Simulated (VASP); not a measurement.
# Al2O3 (R3m) in VASP: notebook

Runs on Al2O3. Level: PBE. Tasks: single point.

Program: VASP 6.6.1. These are calculated values, not measurements. Logs are shortened: lines on timing, memory, paths and dates and some standing lists are left out, and cuts for length are marked.

### Step 1. The cell of the first run

Symmetry: R3m, No. 160, trigonal system. The conventional cell has a = 3.007 Å, b = 3.007 Å, c = 17.348 Å, α = 90.00°, β = 90.00°, γ = 120.00°. Within 2.5 Å of Al (site symmetry 3m) lie 6 O at 1.88 to 2.10 Å. Within 2.3 Å of Al (site symmetry 3m) lie 5 O at 1.74 to 1.97 Å. O (site symmetry 3m) has 3 Al at 1.74 Å within 2.3 Å. O (site symmetry 3m) has 4 Al at 1.93 to 2.10 Å and 6 O at 2.57 to 2.62 Å within 2.7 Å. Within 2.7 Å of O (site symmetry 3m) lie 4 Al at 1.88 to 1.97 Å and 6 O at 2.57 to 2.60 Å.

### Step 2. Single point, PBE (atoms shifted along a free coordinate)

The input, INCAR:

```
  PREC = Accurate
  ENCUT = 600
  EDIFF = 1E-6
  ISMEAR = 0
  SIGMA = 0.05
  LREAL = False
  LASPH = True
  NELM = 120
  ALGO = Normal
  ISIF = 2
  LWAVE = False
  LCHARG = False
  GGA = PE
  NBANDS = 20
  GGA_COMPAT = False
```

The input, KPOINTS:

```
Automatic mesh
0
Gamma
  9 9 9
```

The input, POSCAR:

```
Al2O3
1.0
    1.5036122079      0.8681109130      5.7828244884
   -1.5036122079      0.8681109130      5.7828244884
    0.0000000000     -1.7362218259      5.7828244884
Al O
2 3
Direct
    0.8190257710      0.8190257710      0.8190257710
    0.3067749884      0.3067749884      0.3067749884
    0.9718328400      0.9718328400      0.9718328400
    0.4178835505      0.4178835505      0.4178835505
    0.1934781351      0.1934781351      0.1934781351
```

Potentials or basis: VASP PAW PBE potentials, release 64 (Al, O).

The run is started by

```
$ cat potpaw_PBE.64/Al/POTCAR potpaw_PBE.64/O/POTCAR > POTCAR
$ mpirun -np 1 vasp_std > vasp.out
```

OUTCAR:

```text
PREC = Accurate
   ENCUT = 600
   EDIFF = 1E-6
   ISMEAR = 0
   LREAL = False
   LASPH = True
   NELM = 120
   ISIF = 2
   GGA = PE

 ion  position               nearest neighbor table
   1  0.819  0.819  0.819-   5 1.88   5 1.88   5 1.88   4 2.10   4 2.10   4 2.10   3 2.65   2 3.19
                             2 3.19   2 3.19
   2  0.307  0.307  0.307-   3 1.74   3 1.74   3 1.74   4 1.93   5 1.97   1 3.19   1 3.19   1 3.19

   3  0.972  0.972  0.972-   2 1.74   2 1.74   2 1.74   1 2.65
   4  0.418  0.418  0.418-   2 1.93   1 2.10   1 2.10   1 2.10
   5  0.193  0.193  0.193-   1 1.88   1 1.88   1 1.88   2 1.97

  LATTYP: Found a trigonal (rhomboedric) cell.
 ALAT       =     6.0378411119
 COS(alpha) =     0.8759666935

  Lattice vectors:

 A1 = (   1.5036122079,   0.8681109130,   5.7828244884)
 A2 = (  -1.5036122079,   0.8681109130,   5.7828244884)
 A3 = (   0.0000000000,  -1.7362218259,   5.7828244884)

Analysis of symmetry for initial positions (statically):
=====================================================================
 Subroutine PRICEL returns:
 Original cell was already a primitive cell.

 Routine SETGRP: Setting up the symmetry group for a
 trigonal (rhombohedral) supercell.

 Subroutine GETGRP returns: Found  6 space group operations
 (whereof  6 operations were pure point group operations)
 out of a pool of 12 trial point group operations.

The static configuration has the point symmetry C_3v.

Analysis of symmetry for dynamics (positions and initial velocities):
=====================================================================
 Subroutine PRICEL returns:
 Original cell was already a primitive cell.

 Routine SETGRP: Setting up the symmetry group for a
 trigonal (rhombohedral) supercell.

 Subroutine GETGRP returns: Found  6 space group operations
 (whereof  6 operations were pure point group operations)
 out of a pool of 12 trial point group operations.

The dynamic configuration has the point symmetry C_3v.

 Subroutine INISYM returns: Found  6 space group operations
 (whereof  6 operations are pure point group operations),
 and found     1 'primitive' translations

----------------------------------------------------------------------------------------

                                     Primitive cell

  volume of cell :      45.2900

  direct lattice vectors                    reciprocal lattice vectors
     1.503612208  0.868110913  5.782824488     0.332532549  0.191987757  0.057641959
[... 87 lines left out ...]
   LNONCOLLINEAR =      F non collinear calculations
   LSORBIT =      F    spin-orbit coupling
   LASPH  =      T    aspherical Exc in radial PAW
   ENCUT  =  600.0 eV  44.10 Ry    6.64 a.u.  12.06 12.06 12.06*2*pi/ulx,y,z
   NELM   =    120;   NELMIN=  2; NELMDL= -5     # of ELM steps
   EDIFF  = 0.1E-05   stopping-criterion for ELM
   LREAL  =      F    real-space projection
[... 7 lines left out ...]
   TEBEG  =    0.0;   TEEND  =   0.0 temperature during run
   PSTRESS=    0.0 pullay stress
   NELECT =      24.0000    total number of electrons
   NUPDOWN=      -1.0000    fix difference up-down
   EMIN   =  10.00;   EMAX   =-10.00  energy-range for DOS
   EFERMI =   0.00;   METHOD = LEGACY
   ISMEAR =     0;   SIGMA  =   0.05  broadening in eV -4-tet -1-fermi 0-gaus
   EFERMI_NEDOS =   21; number of points for ismear=-14 and -15
   IALGO  =     38    algorithm
   IMIX   =      4    mixing-type and parameters
     AMIX     =   0.40;   BMIX     =  1.00
     AMIX_MAG =   1.60;   BMIX_MAG =  1.00
  volume/ion in A,a.u.               =       9.06        61.13
  Fermi-wavevector in a.u.,A,eV,Ry     =   1.324782  2.503475 23.878875  1.755048
  Thomas-Fermi vector in A             =   2.454291
   LORBIT       =      0    0 simple, 1 ext, 2 COOP (PROOUT), +10 PAW based schemes
   GGA     = PE    functional components
   LHFCALC =     F    Hartree Fock is set to
   AEXX    =    0.0000 exact exchange contribution
   IVDW    =     0    specifies the selected vdW correction
   LEPSILON=     F    determine dielectric tensor
   LRPA    =     F    only Hartree local field effects (RPA)
 non-spin polarized calculation
 Gauss-broadening in eV      SIGMA  =   0.05
  energy-cutoff  :      600.00
  volume of cell :       45.29
 maximum number of plane-waves:      1535
   NGX = 25   NGY = 25   NGZ = 25

 number of electron      24.0000000 magnetization

 Free energy of the ion-electron system (eV)
  ---------------------------------------------------
  ext. energy  EPLUGINS =         0.00000000
  ---------------------------------------------------
  free energy    TOTEN  =       -36.48143109 eV

  energy without entropy =      -36.48143109  energy(sigma->0) =      -36.48143109

 E-fermi :   6.6515     XC(G=0): -11.3219

 val. band max:        6.4403285315   @ k =   0.0000   0.0000   0.0000
 cond. band min:      10.3983330472   @ k =   0.0000   0.0000   0.0000
 fundamental gap:      3.9580045157
 Fermi energy:         6.6515489046

 k-point     1 :       0.0000    0.0000    0.0000
  band No.  band energies     occupation
      1     -13.9093      2.00000
      2     -12.3595      2.00000
      3      -9.8629      2.00000
      4       0.9053      2.00000
      5       1.9496      2.00000
      6       2.1304      2.00000
[... 541 lines left out ...]
     19      20.2305      0.00000
     20      21.4718      0.00000

 [... further k-points ...]

------------------------ aborting loop because EDIFF is reached ----------------------------------------

  FORCE on cell =-STRESS in cart. coord.  units (eV):
  Direction    XX          YY          ZZ          XY          YZ          ZX
  --------------------------------------------------------------------------------------
  -------------------------------------------------------------------------------------
  Total        3.3673599      3.3673599     -0.2348251     -0.0000000     -0.0000000     -0.0000000
  in kB      119.1235971    119.1235971     -8.3071645     -0.0000000     -0.0000000     -0.0000000
  external PRESSURE =      76.6466766 kB  Pullay stress =       0.0000000 kB

 VOLUME and BASIS-vectors are now :
 -----------------------------------------------------------------------------
  energy-cutoff  :      600.00
  volume of cell :       45.29
      direct lattice vectors                 reciprocal lattice vectors
     1.503612208  0.868110913  5.782824488     0.332532549  0.191987757  0.057641959
    -1.503612208  0.868110913  5.782824488    -0.332532549  0.191987757  0.057641959
     0.000000000 -1.736221826  5.782824488     0.000000000 -0.383975513  0.057641959

 POSITION                                       TOTAL-FORCE (eV/Angst)
 -----------------------------------------------------------------------------------
      0.00000      0.00000     14.20885         0.000000     -0.000000     -4.233949
      0.00000      0.00000      5.32208         0.000000      0.000000      2.212025
      0.00000      0.00000     16.85982         0.000000     -0.000000     -0.991311
      0.00000      0.00000      7.24964         0.000000      0.000000      1.204429
      0.00000      0.00000      3.35655         0.000000      0.000000      1.808805
 -----------------------------------------------------------------------------------
    total drift:                               -0.000000     -0.000000      0.000335

  FREE ENERGIE OF THE ION-ELECTRON SYSTEM (eV)
  ---------------------------------------------------
  free  energy   TOTEN  =       -36.4814310931 eV

  energy  without entropy=      -36.4814310931  energy(sigma->0) =      -36.48143109
```

stdout:

```text
POSCAR found type information on POSCAR AlO
 POSCAR found :  2 types and       5 ions
 scaLAPACK will be used
 LDA part: xc-table for (Slater+PW92), standard interpolation
 POSCAR, INCAR and KPOINTS ok, starting setup
 FFT: planning ... GRIDC
 FFT: planning ... GRID_SOFT
 FFT: planning ... GRID
 WAVECAR not read
 entering main loop
```

It took 6.9 min on 1 thread of Intel Xeon 8259CL, shared host; peak memory 0.33 GiB.

What came out:

```
Free energy            : -36.4814 eV
Pressure               : 7.7 GPa
Largest force          : 4.234 eV/Å
Band gap on the k mesh : 3.96 eV
```

Forces on the atoms (eV/Å):
```
Al   0.000  0.000 -4.234
Al   0.000  0.000  2.212
O    0.000  0.000 -0.991
O    0.000  0.000  1.204
O    0.000  0.000  1.809
```

Caveat: the cell differs from its parent crystal (atoms shifted along a free coordinate); the cell stands under pressure; an odd mesh through Γ misses points on the zone boundary, where band edges can lie; forces of over 1 eV/Å act on the atoms, so gaps and moduli don't describe the material at rest.

### Step 3. Single point, PBE (atoms shifted along a free coordinate)

Edit INCAR of step 2 so:

```diff
@@ -11,4 +11,6 @@
   LWAVE = False
-  LCHARG = False
+  LCHARG = True
   GGA = PE
+  LELF = True
+  LVHAR = True
   NBANDS = 20
```

The input, KPOINTS:

```
regular mesh
0
Gamma
  9 9 9
```

Edit POSCAR of step 2 so:

```diff
@@ -8,3 +8,3 @@
 Direct
-    0.8190257710      0.8190257710      0.8190257710
+    0.8030306977      0.8030306977      0.8030306977
     0.3067749884      0.3067749884      0.3067749884
```

Potentials or basis: VASP PAW PBE potentials, release 64 (Al, O).

The run is started by

```
$ cat potpaw_PBE.64/Al/POTCAR potpaw_PBE.64/O/POTCAR > POTCAR
$ mpirun -np 1 vasp_std > vasp.out
```

It took 6.7 min on 1 thread of Intel Xeon 8259CL, shared host; peak memory 0.34 GiB.

It converged, with:

- Free energy: -36.8838 eV
- Pressure: 5.9 GPa
- Largest force: 1.513 eV/Å
- Band gap on the k mesh: 4.17 eV

Forces in eV/Å, atoms in the order of the input:
```
Al   0.000  0.000  1.513
Al   0.000  0.000 -0.751
O    0.000  0.000  0.299
O    0.000  0.000 -0.588
O    0.000  0.000 -0.472
```

Stress tensor (GPa, compression positive):
```
6.20 0.00 0.00
0.00 6.20 0.00
0.00 0.00 5.35
```

Levels at points of the mesh, in eV from the valence-band top:
| k point | band 10 | band 11 | band 12 | band 13 | band 14 | band 15 |
| --- | --- | --- | --- | --- | --- | --- |
| (0.00, 0.00, 0.00) | -0.84 | -0.84 | 0.00 | 4.17 | 7.65 | 7.85 |

Caveat: the cell differs from its parent crystal (atoms shifted along a free coordinate); the cell stands under pressure; an odd mesh through Γ misses points on the zone boundary, where band edges can lie; forces of over 1 eV/Å act on the atoms, so gaps and moduli don't describe the material at rest.

### Step 4. Single point, PBE (atoms shifted along a free coordinate)

The input, INCAR:

```
SYSTEM = Al2O3
PREC = Accurate
ENCUT = 600
EDIFF = 1E-6
ISMEAR = 0
SIGMA = 0.05
LREAL = .False.
LASPH = .True.
NELM = 120
ALGO = Normal
ISIF = 2
LWAVE = .False.
LCHARG = .False.
GGA = PE
NBANDS = 20
GGA_COMPAT = .False.
```

The input, KPOINTS:

```
regular mesh
0
Gamma
  9 9 9
  0 0 0
```

Edit POSCAR of step 3 so:

```diff
@@ -8,3 +8,3 @@
 Direct
-    0.8030306977      0.8030306977      0.8030306977
+    0.8110282343      0.8110282343      0.8110282343
     0.3067749884      0.3067749884      0.3067749884
```

The run is started by

```
$ cat potpaw_PBE.64/Al/POTCAR potpaw_PBE.64/O/POTCAR > POTCAR
$ mpirun -np 1 vasp_std > vasp.out
```

Wall time 6.4 min (1 thread of Intel Xeon 8259CL, shared host); peak memory 0.33 GiB.

The run converged. Its results:

```yaml
Free_energy: -36.8837 eV
Pressure: 6.1 GPa
Largest_force: 1.495 eV/Å
Band_gap_on_the_k_mesh: 4.27 eV
```

Forces in eV/Å, atoms in the order of the input:
```
Al   0.000  0.000 -1.495
Al   0.000  0.000  0.736
O    0.000  0.000 -0.322
O    0.000  0.000  0.442
O    0.000  0.000  0.639
```

Stress tensor (GPa, compression positive):
```
7.22 0.00 0.00
0.00 7.22 0.00
0.00 0.00 3.77
```

Levels at points of the mesh, in eV from the valence-band top:
| k point | band 10 | band 11 | band 12 | band 13 | band 14 | band 15 |
| --- | --- | --- | --- | --- | --- | --- |
| (0.00, 0.00, 0.00) | -0.72 | -0.72 | 0.00 | 4.27 | 7.51 | 8.01 |

Caveat: the cell differs from its parent crystal (atoms shifted along a free coordinate); the cell stands under pressure; an odd mesh through Γ misses points on the zone boundary, where band edges can lie; forces of over 1 eV/Å act on the atoms, so gaps and moduli don't describe the material at rest.

### Step 5. Summary

| cell | gap on the mesh (eV) | pressure (GPa) | largest force (eV/Å) |
| --- | --- | --- | --- |
| as given, atomic positions A | 3.96 | 7.7 | 4.23 |
| as given, atomic positions B | 4.17 | 5.9 | 1.51 |
| as given, atomic positions C | 4.27 | 6.1 | 1.50 |

Alike in all rows: task single point; level PBE; potentials or basis VASP PAW PBE potentials, release 64 (Al, O); no spin polarisation; k mesh 9 × 9 × 9; cutoff (eV) 600; smearing gaussian 0.05 eV.

Caveats: the cell stands under pressure; an odd mesh through Γ misses points on the zone boundary, where band edges can lie; forces of over 1 eV/Å act on the atoms, so gaps and moduli don't describe the material at rest.

Total energies depend on the potentials used, so only differences within one code and one set of settings carry meaning.
